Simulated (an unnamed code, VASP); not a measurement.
**Two plane-wave programs on InAs**

```
In As
1.0
     0.00000    3.01295    3.01295
     3.01295    0.00000    3.01295
     3.01295    3.01295    0.00000
In As
1 1
Cartesian
  0.0000 0.0000 0.0000
  1.5065 1.5065 1.5065
```

Alike in both runs: functional LDA; k mesh 12 × 12 × 12; occupations gaussian, width 0.1 eV; no spin polarisation.

The unnamed code relaxed the structure, and its values are those at the end. VASP's run is a single point on that final structure, the one shown.

|  | VASP | unnamed code |
| --- | --- | --- |
| version | VASP 6.6.1 | unnamed code |
| potentials or method | VASP PAW LDA potentials, release 64 (In_d, As), cutoff 500 eV | scalar-relativistic, plane waves, PAW |
| valence electrons in the cell | 18 | 28 |

The unnamed code gave:

| Property | Result |
| --- | --- |
| gap on the k mesh at the Fermi level (eV) | none |
| pressure (GPa) | 0.0 |

Question: What did VASP give for the same quantities?

Answer: gap on the k mesh at the Fermi level (eV): none; pressure (GPa): 0.1.

LDA's correlation is that of Perdew and Zunger in VASP and of Perdew and Wang (1992) in the unnamed code. A gap of «none» marks a metal or a gap that the smearing closes. VASP's potentials hold 18 valence electrons a cell and the unnamed code's 28, so a difference there can come from the potentials and not from the codes.

Run times:

- unnamed code: 14 s of wall time on 2 threads of an AMD EPYC 7R13 (Zen 3), started by `dft run input.yaml --threads 2 --pin off --max-ram 32768MiB --backend cpu --events-out ev --progress --plain --runs-dir out`.

Each time is that of a single run on a host shared with other jobs, which can slow it. The unnamed code's time covers its whole relaxation, of 5 steps. The unnamed code was a development build. These times show the scale of the cost.
